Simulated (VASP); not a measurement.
# SrMn2As2 (P-3m1) in VASP: a series of runs, part 2 of 2

VASP 6.6.1. Earlier steps stand in the parts before.

## Step 3: Single point, LDA

This run uses another cell than the first one, of 18.59 Å³/atom.

File INCAR:

```
ALGO = Normal
EDIFF = 1E-6
ENCUT = 500
GGA_COMPAT = False
ISIF = 2
ISMEAR = 0
LASPH = True
LCHARG = False
LREAL = False
LWAVE = False
NBANDS = 31
NELM = 120
PREC = Accurate
SIGMA = 0.05
```

File KPOINTS:

```
k-points
0
Gamma
  12 12 6
```

File POSCAR:

```
SrMn2As2
1.0
    3.8633888967      0.0000000000      0.0000000000
   -1.9316944483      3.3457929292      0.0000000000
    0.0000000000      0.0000000000      7.1900836261
Sr Mn As
1 2 2
Direct
    0.0000000000      0.0000000000      0.0000000000
    0.6666666667      0.3333333333      0.3930190577
    0.3333333333      0.6666666667      0.6069809423
    0.6666666667      0.3333333333      0.7147360450
    0.3333333333      0.6666666667      0.2852639550
```

Potentials or basis: VASP PAW LDA potentials, release 64 (Sr_sv, Mn_pv, As).

The run is started by

```console
cat potpaw_LDA.64/Sr_sv/POTCAR potpaw_LDA.64/Mn_pv/POTCAR potpaw_LDA.64/As/POTCAR > POTCAR
mpirun -np 1 vasp_std > vasp.out
```

OUTCAR:

```text
EDIFF = 1E-6
   ENCUT = 500
   ISIF = 2
   ISMEAR = 0
   LASPH = True
   LREAL = False
   NELM = 120
   PREC = Accurate

 ion  position               nearest neighbor table
   1  0.000  0.000  0.000-   4 3.03   5 3.03   5 3.03   4 3.03   4 3.03   5 3.03   2 3.60   3 3.60
                             3 3.60   2 3.60   3 3.60   2 3.60
   2  0.667  0.333  0.393-   4 2.31   5 2.36   5 2.36   5 2.36   3 2.71   3 2.71   3 2.71   1 3.60
                             1 3.60   1 3.60
   3  0.333  0.667  0.607-   5 2.31   4 2.36   4 2.36   4 2.36   2 2.71   2 2.71   2 2.71   1 3.60
                             1 3.60   1 3.60
   4  0.667  0.333  0.715-   2 2.31   3 2.36   3 2.36   3 2.36   1 3.03   1 3.03   1 3.03
   5  0.333  0.667  0.285-   3 2.31   2 2.36   2 2.36   2 2.36   1 3.03   1 3.03   1 3.03

  LATTYP: Found a hexagonal cell.
 ALAT       =     3.8633888967
 C/A-ratio  =     1.8610820237

  Lattice vectors:

 A1 = (   3.8633888967,   0.0000000000,   0.0000000000)
 A2 = (  -1.9316944483,   3.3457929292,   0.0000000000)
 A3 = (   0.0000000000,   0.0000000000,   7.1900836261)

Analysis of symmetry for initial positions (statically):
[... 178 lines left out ...]

 E-fermi :   5.7454     XC(G=0): -11.0343

 val. band max:        5.7403007765   @ k =   0.1667   0.0833   0.1667
 cond. band min:       5.7474594164   @ k =  -0.0833   0.5000   0.3333
 fundamental gap:      0.0071586399
 Fermi energy:         5.7453898751

 k-point     1 :       0.0000    0.0000    0.0000
  band No.  band energies     occupation
      1     -41.6114      2.00000
      2     -41.6114      2.00000
      3     -41.5373      2.00000
      4     -41.5373      2.00000
      5     -41.4551      2.00000
      6     -41.3910      2.00000
[... 805 lines left out ...]
     30       9.5419      0.00000
     31      10.2301      0.00000

 [... further k-points ...]

------------------------ aborting loop because EDIFF is reached ----------------------------------------

  FORCE on cell =-STRESS in cart. coord.  units (eV):
  Direction    XX          YY          ZZ          XY          YZ          ZX
  --------------------------------------------------------------------------------------
  -------------------------------------------------------------------------------------
  Total       -1.4511774     -1.4511774     -2.8730859     -0.0000000      0.0000000      0.0000000
  in kB      -25.0166790    -25.0166790    -49.5287950     -0.0000000      0.0000000      0.0000000
  external PRESSURE =     -33.1873843 kB  Pullay stress =       0.0000000 kB

 VOLUME and BASIS-vectors are now :
 -----------------------------------------------------------------------------
  energy-cutoff  :      500.00
  volume of cell :       92.94
      direct lattice vectors                 reciprocal lattice vectors
     3.863388897  0.000000000  0.000000000     0.258840108  0.149441406  0.000000000
    -1.931694448  3.345792929  0.000000000     0.000000000  0.298882812  0.000000000
     0.000000000  0.000000000  7.190083626     0.000000000  0.000000000  0.139080441

 POSITION                                       TOTAL-FORCE (eV/Angst)
 -----------------------------------------------------------------------------------
      0.00000      0.00000      0.00000         0.000000      0.000000      0.000000
      1.93169      1.11526      2.82584         0.000000      0.000000      0.635242
     -0.00000      2.23053      4.36424        -0.000000     -0.000000     -0.635242
      1.93169      1.11526      5.13901         0.000000      0.000000     -0.622081
     -0.00000      2.23053      2.05107        -0.000000      0.000000      0.622081
 -----------------------------------------------------------------------------------
    total drift:                               -0.000000      0.000000      0.000000

  FREE ENERGIE OF THE ION-ELECTRON SYSTEM (eV)
  ---------------------------------------------------
  free  energy   TOTEN  =       -34.5775067651 eV

  energy  without entropy=      -34.5665080442  energy(sigma->0) =      -34.57200740
```

It took 6.1 min on 1 thread of Intel Xeon 8481C, shared host; peak memory 0.37 GiB.

Results:

```yaml
Free_energy: -34.5775 eV
Pressure: -3.3 GPa
Largest_force: 0.635 eV/Å
Band_gap_on_the_k_mesh: zero (bands 23 and 24 overlap by 0.37 eV)
```

Forces on the atoms (eV/Å):
```
Sr   0.000  0.000  0.000
Mn   0.000  0.000  0.635
Mn   0.000  0.000 -0.635
As   0.000  0.000 -0.622
As   0.000  0.000  0.622
```

Caveat: the cell stands under tension; the run has no spin polarisation. Spin polarisation is off, so any magnetic state and its effect on volume and gap are missing.
